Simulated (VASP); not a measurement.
A run of VASP 6.6.1 is set up as follows.

The input INCAR:

```
SYSTEM = HfC
ALGO = Normal
EDIFF = 1E-6
ENCUT = 600
GGA = PS
GGA_COMPAT = .False.
ISIF = 2
ISMEAR = 0
IVDW = 12
LASPH = .True.
LCHARG = .False.
LREAL = .False.
LWAVE = .False.
NBANDS = 14
NELM = 120
PREC = Accurate
SIGMA = 0.05
```

KPOINTS

```
k-points
0
Gamma
  8 8 8
  0 0 0
```

The input POSCAR:

```
HfC
1.0
    0.0000000000      2.3031034367      2.3031034367
    2.3031034367      0.0000000000      2.3031034367
    2.3031034367      2.3031034367      0.0000000000
Hf C
1 1
Direct
    0.5000000000      0.5000000000      0.5000000000
    0.0000000000      0.0000000000      0.0000000000
```

Potentials or basis: VASP PAW PBE potentials, release 64 (Hf_pv, C).

Launch:

```bash
$ cat potpaw_PBE.64/Hf_pv/POTCAR potpaw_PBE.64/C/POTCAR > POTCAR
$ mpirun -np 1 vasp_std > vasp.out
```

Problem. Estimate the band gap on the k mesh.

Solution. Zero (bands 7 and 8 overlap by 1.47 eV).

Problem. Estimate the dispersion energy per atom.

Solution. -0.375 eV.

Caveat: the cell stands under tension; spin-orbit coupling is left out, which moves the levels of the heavy elements.

Time and hardware: the PBEsol+D3(BJ) single point behind this (2 atoms in its input) took 12 s (wall time) on one MPI rank of Intel Xeon 8481C. The host was shared with other jobs, which can slow a run.
